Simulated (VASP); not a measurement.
# LiVO2 (C2/m) in VASP: single point with LDA+U

Aim: the single point of LiVO2 with LDA+U.

Program: VASP 6.6.1. These are calculated values, not measurements. Logs are shortened: lines on timing, memory, paths and dates and some standing lists are left out, and cuts for length are marked.

## (1) The cell of the first run

The structure is monoclinic, space group C2/m (No. 12). Conventional cell: a = 5.084 Å, b = 2.919 Å, c = 5.035 Å, α = 90.00°, β = 110.08°, γ = 90.00°. Within 2.7 Å of V (site symmetry 2/m) lie 6 O at 2.00 to 2.03 Å. Within 2.8 Å of O (site symmetry m) lie 3 V at 2.00 to 2.03 Å and 3 Li at 2.11 to 2.12 Å and 3 O at 2.75 to 2.78 Å. Within 3.0 Å of Li (site symmetry 2/m) lie 6 O at 2.11 to 2.12 Å and 6 V at 2.90 to 2.91 Å and 6 Li at 2.92 to 2.93 Å.

## (2) Single point, LDA+U, collinear spin, antiferromagnetic start

INCAR

```
PREC = Accurate
ENCUT = 520
EDIFF = 1E-6
ISMEAR = -1
SIGMA = 0.1
LREAL = False
LASPH = True
NELM = 150
ALGO = Normal
ISIF = 2
LWAVE = False
LCHARG = False
ISPIN = 2
MAGMOM = 2 -2 0 0 0 0 0 0
LORBIT = 11
LMAXMIX = 4
LDAU = True
LDAUTYPE = 1
LDAUL = 2 -1 -1
LDAUU = 5.9 0 0
LDAUJ = 0.95 0 0
LDAUPRINT = 1
NBANDS = 42
```

KPOINTS

```
regular mesh
0
Gamma
  4 6 7
```

POSCAR

```
LiVO2
1.0
    0.0000000000     -1.6592958057     -9.4511462698
   -2.9193274699      0.0000000000      0.0000000000
    0.0000000000      1.7123946403     -4.7344047767
V O Li
2 4 2
Direct
    0.0000000000      0.5000000000      0.5000000000
    0.5000000000      0.0000000000      0.5000000000
    0.7584283282      0.0000000000      0.7515703069
    0.2584283411      0.5000000000      0.7515701103
    0.7415716589      0.5000000000      0.2484298897
    0.2415716718      0.0000000000      0.2484296931
    0.0000000000      0.0000000000      0.0000000000
    0.5000000000      0.5000000000      0.0000000000
```

Potentials or basis: VASP PAW LDA potentials, release 64 (V_sv, O, Li_sv).

Started as:

```console
$ cat potpaw_LDA.64/V_sv/POTCAR potpaw_LDA.64/O/POTCAR potpaw_LDA.64/Li_sv/POTCAR > POTCAR
$ mpirun -np 1 vasp_std > vasp.out
```

OUTCAR:

```text
PREC = Accurate
   ENCUT = 520
   EDIFF = 1E-6
   ISMEAR = -1
   LREAL = False
   LASPH = True
   NELM = 150
   ISIF = 2
   ISPIN = 2
   LORBIT = 11

 ion  position               nearest neighbor table
   1  0.000  0.500  0.500-   3 2.00   6 2.00   3 2.00   6 2.00   5 2.03   4 2.03
   2  0.500  0.000  0.500-   4 2.00   5 2.00   4 2.00   5 2.00   6 2.03   3 2.03
   3  0.758  0.000  0.752-   1 2.00   1 2.00   2 2.03   8 2.11   8 2.11   7 2.12
   4  0.258  0.500  0.752-   2 2.00   2 2.00   1 2.03   7 2.11   7 2.11   8 2.12
   5  0.742  0.500  0.248-   2 2.00   2 2.00   1 2.03   7 2.11   7 2.11   8 2.12
   6  0.242  0.000  0.248-   1 2.00   1 2.00   2 2.03   8 2.11   8 2.11   7 2.12
   7  0.000  0.000  0.000-   4 2.11   5 2.11   4 2.11   5 2.11   3 2.12   6 2.12
   8  0.500  0.500  0.000-   3 2.11   6 2.11   3 2.11   6 2.11   4 2.12   5 2.12

  LATTYP: Found a simple monoclinic cell.
 ALAT       =     5.0345688985
 B/A-ratio  =     0.5798564939
 C/A-ratio  =     1.0098413334
 COS(beta)  =    -0.3433923847

  Lattice vectors:

 A1 = (   0.0000000000,   1.7123946403,  -4.7344047767)
 A2 = (   2.9193274699,   0.0000000000,   0.0000000000)
 A3 = (   0.0000000000,  -5.0840850863,   0.0176632836)

Analysis of symmetry for initial positions (statically):
=====================================================================
 Subroutine PRICEL returns following result:

  LATTYP: Found a base centered monoclinic cell.
 ALAT       =     5.0841157694
 B/A-ratio  =     0.5742055457
 C/A-ratio  =     0.9902545746
 COS(beta)  =    -0.3433923847
[... 12 lines left out ...]
 Subroutine GETGRP returns: Found  4 space group operations
 (whereof  4 operations were pure point group operations)
 out of a pool of  4 trial point group operations.

The static configuration has the point symmetry C_2h.

Analysis of symmetry for dynamics (positions and initial velocities):
=====================================================================
 Subroutine PRICEL returns following result:

  LATTYP: Found a base centered monoclinic cell.
 ALAT       =     5.0841157694
 B/A-ratio  =     0.5742055457
 C/A-ratio  =     0.9902545746
 COS(beta)  =    -0.3433923847
[... 12 lines left out ...]
 Subroutine GETGRP returns: Found  4 space group operations
 (whereof  4 operations were pure point group operations)
 out of a pool of  4 trial point group operations.

The dynamic configuration has the point symmetry C_2h.
[... 236 lines left out ...]
  o =  0.9255  v =  0.0000  0.0000  0.0000  0.0000  0.0000 -0.8283  0.0000  0.0000  0.5602 -0.0000      0.0000  0.0000  0.0000  0.0000  0.0000  0.0000  0.0000  0.0000  0.0000  0.0000
  o =  0.9263  v =  0.0000  0.0000  0.0000  0.0000  0.0000  0.0000  0.2668 -0.8787  0.0000 -0.3957      0.0000  0.0000  0.0000  0.0000  0.0000  0.0000  0.0000  0.0000  0.0000  0.0000

 number of electron      56.0000002 magnetization       0.0000000

 Free energy of the ion-electron system (eV)
  ---------------------------------------------------
  ext. energy  EPLUGINS =         0.00000000
  ---------------------------------------------------
  free energy    TOTEN  =       -58.86285631 eV

  energy without entropy =      -58.86266950  energy(sigma->0) =      -58.86276290

 E-fermi :   6.6955     XC(G=0): -12.1687

 val. band max:        5.9921260868   @ k =   0.2500   0.0000   0.4286
 cond. band min:       7.3164310267   @ k =   0.0000   0.0000   0.0000
 fundamental gap:      1.3243049399
 Fermi energy:         6.6955280312

 spin component 1

 k-point     1 :       0.0000    0.0000    0.0000
  band No.  band energies     occupation
      1     -58.0771      1.00000
      2     -56.3863      1.00000
      3     -37.1681      1.00000
      4     -37.1393      1.00000
      5     -32.5651      1.00000
      6     -32.4025      1.00000
[... 2057 lines left out ...]
     39      15.9660      0.00000
     40      17.2556      0.00000

 [... further k-points ...]

 [bands above 40 left out]

------------------------ aborting loop because EDIFF is reached ----------------------------------------

  FORCE on cell =-STRESS in cart. coord.  units (eV):
  Direction    XX          YY          ZZ          XY          YZ          ZX
  --------------------------------------------------------------------------------------
  -------------------------------------------------------------------------------------
  Total        0.0617479      3.0371995      1.7796520      0.0000000     -2.4110765      0.0000000
  in kB        1.4096719     69.3376268     40.6284947      0.0000000    -55.0435761      0.0000000
  external PRESSURE =      37.1252644 kB  Pullay stress =       0.0000000 kB

 VOLUME and BASIS-vectors are now :
 -----------------------------------------------------------------------------
  energy-cutoff  :      520.00
  volume of cell :       70.18
      direct lattice vectors                 reciprocal lattice vectors
     0.000000000 -1.659295806 -9.451146270     0.000000000 -0.196939698 -0.071231443
    -2.919327470  0.000000000  0.000000000    -0.342544648  0.000000000  0.000000000
     0.000000000  1.712394640 -4.734404777     0.000000000  0.393144646 -0.069022661

 POSITION                                       TOTAL-FORCE (eV/Angst)
 -----------------------------------------------------------------------------------
     -1.45966      0.85620     -2.36720        -0.000000      0.000000     -0.000000
      0.00000      0.02655     -7.09278        -0.000000      0.000000     -0.000000
      0.00000      0.02853    -10.72626        -0.000000     -0.552533      0.347052
     -1.45966      0.85818     -6.00068        -0.000000     -0.552533      0.347052
     -1.45966     -0.80508     -8.18487         0.000000      0.552533     -0.347052
      0.00000      0.02457     -3.45930        -0.000000      0.552533     -0.347052
      0.00000      0.00000      0.00000        -0.000000      0.000000      0.000000
     -1.45966     -0.82965     -4.72557        -0.000000      0.000000      0.000000
 -----------------------------------------------------------------------------------
    total drift:                               -0.000000      0.000000     -0.000000

  FREE ENERGIE OF THE ION-ELECTRON SYSTEM (eV)
  ---------------------------------------------------
  free  energy   TOTEN  =       -58.8628563075 eV

  energy  without entropy=      -58.8626695018  energy(sigma->0) =      -58.86276290

 total charge

# of ion       s       p       d       tot
------------------------------------------
    1        2.253   6.280   2.966  11.500
    2        2.253   6.280   2.966  11.500
    3        1.541   3.517   0.000   5.058
    4        1.541   3.517   0.000   5.058
    5        1.541   3.517   0.000   5.058
    6        1.541   3.517   0.000   5.058
    7        2.017   0.072   0.000   2.089
    8        2.017   0.072   0.000   2.089
--------------------------------------------------
tot         14.706  26.770   5.933  47.410

 magnetization (x)

# of ion       s       p       d       tot
------------------------------------------
    1        0.007   0.011   1.782   1.801
    2       -0.007  -0.011  -1.782  -1.801
    3       -0.000  -0.009   0.000  -0.009
    4        0.000   0.009   0.000   0.009
    5        0.000   0.009   0.000   0.009
    6       -0.000  -0.009   0.000  -0.009
    7        0.000  -0.000   0.000   0.000
    8       -0.000   0.000   0.000  -0.000
--------------------------------------------------
tot          0.000   0.000   0.000   0.000
```

OSZICAR:

```text
N       E                     dE             d eps       ncg     rms          rms(c)
DAV:   1     0.701676739998E+03    0.70168E+03   -0.30176E+04 10080   0.148E+03
DAV:   2    -0.147671808076E+02   -0.71644E+03   -0.68288E+03 10640   0.467E+02
DAV:   3    -0.677749883904E+02   -0.53008E+02   -0.52169E+02 13682   0.133E+02
DAV:   4    -0.697579714059E+02   -0.19830E+01   -0.19681E+01 15958   0.210E+01
[... 47 lines left out ...]
DAV:  52    -0.588628536912E+02   -0.74067E-05   -0.38618E-05 10520   0.187E-02    0.155E-02
DAV:  53    -0.588628562776E+02   -0.25865E-05   -0.12283E-05  8840   0.101E-02    0.962E-03
DAV:  54    -0.588628545025E+02    0.17751E-05   -0.87496E-05 10908   0.204E-02    0.859E-03
DAV:  55    -0.588628557721E+02   -0.12696E-05   -0.42354E-06  8016   0.774E-03    0.521E-03
DAV:  56    -0.588628563075E+02   -0.53535E-06   -0.75768E-06  6052   0.740E-03
   1 F= -.58862856E+02 E0= -.58862763E+02  d E =-.186806E-03  mag=     0.0000
```

stdout:

```text
POSCAR found type information on POSCAR V O Li
 POSCAR found :  3 types and       8 ions
 scaLAPACK will be used
 LDA part: xc-table for (Slater(with rela. corr.)+CA(PZ))
 , standard interpolation
 POSCAR, INCAR and KPOINTS ok, starting setup
 FFT: planning ... GRIDC
 FFT: planning ... GRID_SOFT
 FFT: planning ... GRID
 WAVECAR not read
 entering main loop
```

It took 21 min on 1 thread of AMD EPYC 9R45 (Zen 5), shared host; peak memory 0.37 GiB.

What came out:

| Property | Result |
| --- | --- |
| Free energy | -58.8629 eV |
| Largest force | 0.652 eV/Å |
| Band gap on the k mesh | 1.32 eV |
| Net moment | 0.00 μB per cell |
| Site moments | V +1.80, -1.80; O -0.01, +0.01 (each value once); Li +0.00, -0.00 μB |
| Valence electrons inside the program's atomic spheres | V 11.50; O 5.06; Li 2.09 |

Forces in eV/Å, atoms in the order of the input:
```
V    0.000  0.000  0.000
V    0.000  0.000  0.000
O    0.000 -0.553  0.347
O    0.000 -0.553  0.347
O    0.000  0.553 -0.347
O    0.000  0.553 -0.347
Li   0.000  0.000  0.000
Li   0.000  0.000  0.000
```

Levels at points of the mesh, in eV from the valence-band top:
Spin up:
```csv
k point,band 26,band 27,band 28,band 29,band 30,band 31
"(0.00, 0.00, 0.00)",-1.71,-1.13,-0.53,1.32,2.50,4.20
"(0.50, 0.00, 0.00)",-1.88,-0.67,-0.27,1.76,2.32,4.23
"(0.00, 0.50, 0.00)",-3.14,-1.09,-0.13,3.10,3.83,4.58
"(0.50, 0.50, 0.00)",-2.63,-1.22,-0.54,3.10,3.76,3.94
```
Spin down:
```
           k point  band 25  band 26  band 27  band 28  band 29  band 30  band 31  band 32
(0.00, 0.00, 0.00)    -1.82    -1.71    -1.13    -0.53     1.32     2.50     4.20     5.07
(0.50, 0.00, 0.00)    -1.98    -1.88    -0.67    -0.27     1.76     2.32     4.23     4.86
(0.00, 0.50, 0.00)    -3.28    -3.14    -1.09    -0.13     3.10     3.83     4.58     4.85
(0.50, 0.50, 0.00)    -2.63    -2.63    -1.22    -0.54     3.10     3.76     3.94     4.80
```

Eigenvalues of the final occupation matrices:
```
    site  spin  trace               eigenvalues
site 1 d     1   2.39  0.09 0.19 0.26 0.93 0.93
site 1 d     2   0.60  0.05 0.05 0.08 0.19 0.24
site 2 d     1   0.60  0.05 0.05 0.08 0.19 0.24
site 2 d     2   2.39  0.09 0.19 0.26 0.93 0.93
```

Caveat: the cutoff is under 1.25 times the usual one of these potentials, so pressure, stress and relaxed cells hold a basis-set (Pulay) error. The state reached can hang on the start; a lower one may exist.
